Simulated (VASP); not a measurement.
# Se (R-3m) in VASP: single point with PBE

Aim: the single point of Se with PBE.

All numbers are computed with VASP 6.6.1; they aren't measurements. Logs are shortened: lines on timing, memory, paths and dates and some standing lists are left out, and cuts for length are marked.

## (1) The cell of the first run

Symmetry: R-3m, No. 166, trigonal system. The conventional cell has a = 2.991 Å, b = 2.991 Å, c = 5.531 Å, α = 90.00°, β = 90.00°, γ = 120.00°. Within 3.3 Å of Se (site symmetry -3m) lie 12 Se at 2.53 to 2.99 Å.

## (2) Single point, PBE

INCAR reads:

```
SYSTEM = Se
  ALGO = Normal
  EDIFF = 1E-7
  ENCUT = 520
  GGA = PE
  ISIF = 2
  ISMEAR = -1
  LASPH = .TRUE.
  LCHARG = .TRUE.
  LELF = .TRUE.
  LREAL = .FALSE.
  LVHAR = .TRUE.
  LWAVE = .FALSE.
  NBANDS = 13
  NELM = 100
  PREC = Accurate
  SIGMA = 0.05
```

KPOINTS reads:

```
k-points
0
G
  14 14 14
  0 0 0
```

POSCAR reads:

```
Se
1.0
    1.4952520862     -0.8632841945      3.6870645453
    0.0000000000      1.7265683890      3.6870645453
   -1.4952520862     -0.8632841945      3.6870645453
Se
2
Direct
    0.2499999294      0.2499999294      0.2499999294
   -0.2499999294     -0.2499999294     -0.2499999294
```

Potentials or basis: VASP PAW PBE potentials, release 64 (Se).

On the command line:

```bash
$ cat potpaw_PBE.64/Se/POTCAR > POTCAR
$ mpirun -np 1 vasp_std > vasp.out
```

OUTCAR:

```text
SYSTEM = Se
   EDIFF = 1E-7
   ENCUT = 520
   GGA = PE
   ISIF = 2
   ISMEAR = -1
   LASPH = .TRUE.
   LREAL = .FALSE.
   NELM = 100
   PREC = Accurate

 ion  position               nearest neighbor table
   1  0.250  0.250  0.250-   2 2.53   2 2.53   2 2.53   2 2.53   2 2.53   2 2.53
   2  0.750  0.750  0.750-   1 2.53   1 2.53   1 2.53   1 2.53   1 2.53   1 2.53

  LATTYP: Found a trigonal (rhomboedric) cell.
 ALAT       =     4.0712999599
 COS(alpha) =     0.7302306361

  Lattice vectors:

 A1 = (   1.4952520862,  -0.8632841945,   3.6870645453)
 A2 = (   0.0000000000,   1.7265683890,   3.6870645453)
 A3 = (  -1.4952520862,  -0.8632841945,   3.6870645453)

Analysis of symmetry for initial positions (statically):
=====================================================================
 Subroutine PRICEL returns following result:

  LATTYP: Found a trigonal (rhomboedric) cell.
 ALAT       =     2.5257956931
 COS(alpha) =     0.2990897792

  Lattice vectors:

 A1 = (  -1.4952520862,  -0.8632841945,  -1.8435307108)
 A2 = (   0.0000000000,   1.7265683890,  -1.8435307108)
 A3 = (   1.4952520862,  -0.8632841945,  -1.8435338345)

   2 primitive cells build up your supercell.

 Routine SETGRP: Setting up the symmetry group for a
 trigonal (rhombohedral) supercell.

 Subroutine GETGRP returns: Found 12 space group operations
 (whereof 12 operations were pure point group operations)
 out of a pool of 12 trial point group operations.

The static configuration has the point symmetry D_3d.

Analysis of symmetry for dynamics (positions and initial velocities):
=====================================================================
 Subroutine PRICEL returns following result:

  LATTYP: Found a trigonal (rhomboedric) cell.
 ALAT       =     2.5257956931
 COS(alpha) =     0.2990897792

  Lattice vectors:

 A1 = (  -1.4952520862,  -0.8632841945,  -1.8435307108)
 A2 = (   0.0000000000,   1.7265683890,  -1.8435307108)
 A3 = (   1.4952520862,  -0.8632841945,  -1.8435338345)

   2 primitive cells build up your supercell.

 Routine SETGRP: Setting up the symmetry group for a
 trigonal (rhombohedral) supercell.

 Subroutine GETGRP returns: Found 12 space group operations
 (whereof 12 operations were pure point group operations)
 out of a pool of 12 trial point group operations.

The dynamic configuration has the point symmetry D_3d.

 Subroutine INISYM returns: Found 12 space group operations
 (whereof 12 operations are pure point group operations),
 and found     2 'primitive' translations

----------------------------------------------------------------------------------------

                                     Primitive cell

  volume of cell :      14.2781

  direct lattice vectors                    reciprocal lattice vectors
    -1.495252086 -0.863284194 -1.843530711    -0.334391964 -0.193061073 -0.180812364
     0.000000000  1.726568389 -1.843530711    -0.000000189  0.386122472 -0.180812364
     1.495252086 -0.863284194 -1.843533834     0.334391587 -0.193061073 -0.180812364

  length of vectors
     2.525795693  2.525795693  2.525797973     0.426360967  0.426360967  0.426360671

  position of ions in fractional coordinates (direct lattice)
     0.500000000  0.500000000  0.500000000

  ion indices of the primitive-cell ions
   primitive index   ion index
                 1           1

----------------------------------------------------------------------------------------

 KPOINTS: k-points

Automatic generation of k-mesh.
 Grid dimensions read from file:
 generate k-points for:   14   14   14

 Generating k-lattice:

  Cartesian coordinates                     Fractional coordinates (reciprocal lattice)
     0.023885127 -0.013790084  0.006457583     0.071428571  0.000000000 -0.000000000
     0.000000000  0.027580169  0.006457583     0.000000000  0.071428571  0.000000000
    -0.023885127 -0.013790084  0.006457583    -0.000000000  0.000000000  0.071428571

  Length of vectors
     0.028326067  0.028326067  0.028326067

  Shift w.r.t. Gamma in fractional coordinates (k-lattice)
     0.000000000  0.000000000  0.000000000

 Subroutine IBZKPT returns following result:
 ===========================================

 Found    288 irreducible k-points:

 Following reciprocal coordinates:
            Coordinates               Weight
  0.000000  0.000000  0.000000      1.000000
  0.071429 -0.000000 -0.000000      6.000000
  0.142857 -0.000000  0.000000      6.000000
  0.214286  0.000000 -0.000000      6.000000
  0.285714 -0.000000 -0.000000      6.000000
  0.357143 -0.000000 -0.000000      6.000000
[... 16 lines left out ...]
  0.214286  0.142857 -0.000000     12.000000
  0.285714  0.142857 -0.000000     12.000000
 [... further k-points ...]
   k-points           NKPTS =    288   k-points in BZ     NKDIM =    288   number of bands    NBANDS=     13
   number of dos      NEDOS =    301   number of ions     NIONS =      2
   total plane-waves  NPLWV =  27000
   dimension x,y,z NGX =    30 NGY =   30 NGZ =   30
   dimension x,y,z NGXF=    60 NGYF=   60 NGZF=   60
   ions per type =               2
   NGX,Y,Z   is equivalent  to a cutoff of  12.25, 12.25, 12.25 a.u.
   NGXF,Y,Z  is equivalent  to a cutoff of  24.50, 24.50, 24.50 a.u.
 SYSTEM =  Se
   PREC   = accura    normal or accurate (medium, high low for compatibility)
   ISTART =      0    job   : 0-new  1-cont  2-samecut
   ICHARG =      2    charge: 1-file 2-atom 10-const
   ISPIN  =      1    spin polarized calculation?
   LNONCOLLINEAR =      F non collinear calculations
   LSORBIT =      F    spin-orbit coupling
   LASPH  =      T    aspherical Exc in radial PAW
   ENCUT  =  520.0 eV  38.22 Ry    6.18 a.u.   7.57  7.57  7.57*2*pi/ulx,y,z
   NELM   =    100;   NELMIN=  2; NELMDL= -5     # of ELM steps
   EDIFF  = 0.1E-06   stopping-criterion for ELM
   LREAL  =      F    real-space projection
   EDIFFG = 0.1E-05   stopping-criterion for IOM
   NSW    =      0    number of steps for IOM
   IBRION =     -1    ionic relax: 0-MD 1-quasi-New 2-CG
   NFREE  =      0    steps in history (QN), initial steepest desc. (CG)
   ISIF   =      2    stress and relaxation
   ISYM   =      2    0-nonsym 1-usesym 2-fastsym
   POTIM  = 0.5000    time-step for ionic-motion
   TEBEG  =    0.0;   TEEND  =   0.0 temperature during run
   PSTRESS=    0.0 pullay stress
   NELECT =      12.0000    total number of electrons
   NUPDOWN=      -1.0000    fix difference up-down
   EMIN   =  10.00;   EMAX   =-10.00  energy-range for DOS
   EFERMI =   0.00;   METHOD = LEGACY
   ISMEAR =    -1;   SIGMA  =   0.05  broadening in eV -4-tet -1-fermi 0-gaus
   EFERMI_NEDOS =   21; number of points for ismear=-14 and -15
   IALGO  =     38    algorithm
   IMIX   =      4    mixing-type and parameters
     AMIX     =   0.40;   BMIX     =  1.00
     AMIX_MAG =   1.60;   BMIX_MAG =  1.00
  volume/ion in A,a.u.               =      14.28        96.35
  Fermi-wavevector in a.u.,A,eV,Ry     =   1.226220  2.317220 20.457942  1.503616
  Thomas-Fermi vector in A             =   2.361229
   LORBIT       =      0    0 simple, 1 ext, 2 COOP (PROOUT), +10 PAW based schemes
   GGA     = PE    functional components
   LHFCALC =     F    Hartree Fock is set to
   AEXX    =    0.0000 exact exchange contribution
   IVDW    =     0    specifies the selected vdW correction
   LEPSILON=     F    determine dielectric tensor
   LRPA    =     F    only Hartree local field effects (RPA)
 non-spin polarized calculation
  energy-cutoff  :      520.00
  volume of cell :       28.56
 maximum number of plane-waves:       799
   NGX = 15   NGY = 15   NGZ = 15

 number of electron      12.0000001 magnetization

 Free energy of the ion-electron system (eV)
  ---------------------------------------------------
  ext. energy  EPLUGINS =         0.00000000
  ---------------------------------------------------
  free energy    TOTEN  =        -4.15048348 eV

  energy without entropy =       -4.14409774  energy(sigma->0) =       -4.14729061

 E-fermi :  10.7403     XC(G=0): -12.2179

 val. band max:       10.7348066825   @ k =  -0.0714   0.5000   0.0714
 cond. band min:      10.7606338182   @ k =  -0.3571   0.0714   0.0714
 fundamental gap:      0.0258271356
 Fermi energy:        10.7402792136

 k-point     1 :       0.0000    0.0000    0.0000
  band No.  band energies     occupation
      1      -9.6859      2.00000
      2       0.1366      2.00000
      3       1.5827      2.00000
      4       9.7782      2.00000
      5       9.7782      2.00000
      6      13.9938      0.00000
      7      13.9938      0.00000
      8      16.1207      0.00000
      9      16.5296      0.00000
     10      18.7280      0.00000
     11      18.7280      0.00000
     12      20.1340      0.00000
     13      20.1340      0.00000

 k-point     2 :       0.0714   -0.0000   -0.0000
  band No.  band energies     occupation
      1      -9.5745      2.00000
      2       0.0339      2.00000
      3       1.8309      2.00000
      4       9.0330      2.00000
      5       9.6657      2.00000
      6      13.4163      0.00000
      7      13.5832      0.00000
      8      15.7267      0.00000
      9      16.7079      0.00000
     10      18.1931      0.00000
     11      19.0654      0.00000
     12      20.7179      0.00000
     13      21.1929      0.00000

 k-point     3 :       0.1429   -0.0000    0.0000
  band No.  band energies     occupation
      1      -9.2414      2.00000
      2      -0.1711      2.00000
      3       2.4325      2.00000
      4       7.4726      2.00000
      5       9.3872      2.00000
      6      11.9883      0.00000
      7      12.6678      0.00000
      8      14.4394      0.00000
      9      16.6028      0.00000
     10      18.9284      0.00000
     11      20.0177      0.00000
     12      22.1394      0.00000
     13      22.9725      0.00000

 k-point     4 :       0.2143    0.0000   -0.0000
  band No.  band energies     occupation
      1      -8.6894      2.00000
      2      -0.4445      2.00000
      3       3.1795      2.00000
      4       5.9440      2.00000
      5       9.0630      2.00000
      6      10.2665      1.99985
      7      11.6479      0.00000
      8      13.1844      0.00000
      9      15.8879      0.00000
     10      20.8732      0.00000
     11      21.4610      0.00000
     12      23.1608      0.00000
     13      23.9500      0.00000

 k-point     5 :       0.2857   -0.0000   -0.0000
  band No.  band energies     occupation
      1      -7.9246      2.00000
      2      -0.9507      2.00000
      3       3.6340      2.00000
      4       5.3013      2.00000
      5       8.5712      2.00000
      6       8.7976      2.00000
      7      10.7068      1.32269
      8      11.9746      0.00000
      9      15.4442      0.00000
     10      21.2750      0.00000
     11      23.0639      0.00000
     12      23.2825      0.00000
     13      25.8625      0.00000
[... 257 lines left out ...]
 k-point    22 :       0.1429    0.1429   -0.0000
  band No.  band energies     occupation
      1      -9.1702      2.00000
      2      -0.8532      2.00000
      3       3.1359      2.00000
      4       8.2312      2.00000
      5       8.7959      2.00000
      6      10.3055      1.99967
      7      13.9751      0.00000
      8      15.6661      0.00000
      9      16.0592      0.00000
     10      19.2500      0.00000
     11      20.7348      0.00000
     12      20.7994      0.00000
     13      22.8492      0.00000

 k-point    23 :       0.2143    0.1429   -0.0000
  band No.  band energies     occupation
      1      -8.8043      2.00000
      2      -1.0646      2.00000
      3       3.5533      2.00000
      4       7.3283      2.00000
      5       8.5847      2.00000
      6       8.9658      2.00000
      7      13.1887      0.00000
      8      15.4743      0.00000
      9      16.0711      0.00000
     10      19.4586      0.00000
     11      21.4185      0.00000
     12      22.4130      0.00000
     13      24.0577      0.00000

 k-point    24 :       0.2857    0.1429   -0.0000
  band No.  band energies     occupation
      1      -8.2221      2.00000
      2      -1.2363      2.00000
      3       3.6636      2.00000
      4       6.3497      2.00000
      5       7.7722      2.00000
      6       8.5392      2.00000
      7      11.6436      0.00000
      8      14.8135      0.00000
      9      16.9757      0.00000
     10      19.2951      0.00000
     11      22.5158      0.00000
     12      23.2690      0.00000
     13      24.5655      0.00000

 [... further k-points ...]
[... 5 lines left out ...]
  --------------------------------------------------------------------------------------
  -------------------------------------------------------------------------------------
  Total       11.8431985     11.8431985     11.9053861      0.0000000     -0.0000000      0.0000000
  in kB      664.4761426    664.4761426    667.9652478      0.0000000     -0.0000000      0.0000000
  external PRESSURE =     665.6391777 kB  Pullay stress =       0.0000000 kB

 VOLUME and BASIS-vectors are now :
 -----------------------------------------------------------------------------
  energy-cutoff  :      520.00
  volume of cell :       28.56
      direct lattice vectors                 reciprocal lattice vectors
     1.495252086 -0.863284195  3.687064545     0.334391776 -0.193061182  0.090406156
     0.000000000  1.726568389  3.687064545     0.000000000  0.386122363  0.090406156
    -1.495252086 -0.863284195  3.687064545    -0.334391776 -0.193061182  0.090406156

 POSITION                                       TOTAL-FORCE (eV/Angst)
 -----------------------------------------------------------------------------------
      0.00000      0.00000      2.76530         0.000000      0.000000      0.000000
      0.00000      0.00000      8.29590         0.000000      0.000000     -0.000000
 -----------------------------------------------------------------------------------
    total drift:                               -0.000000     -0.000000      0.000000

  FREE ENERGIE OF THE ION-ELECTRON SYSTEM (eV)
  ---------------------------------------------------
  free  energy   TOTEN  =        -4.1504834777 eV

  energy  without entropy=       -4.1440977450  energy(sigma->0) =       -4.14729061
```

Run time: 3.3 min. Hardware: 1 thread of Intel Xeon (Emerald Rapids), shared host; peak memory 0.24 GiB.

What came out:

* Free energy: -4.1505 eV
* Pressure: 66.6 GPa
* Band gap on the k mesh: zero (bands 6 and 7 overlap by 7.06 eV)

Caveat: the cell stands under pressure.

The gap in the log of VASP goes by the Fermi energy; the results here count the filled bands.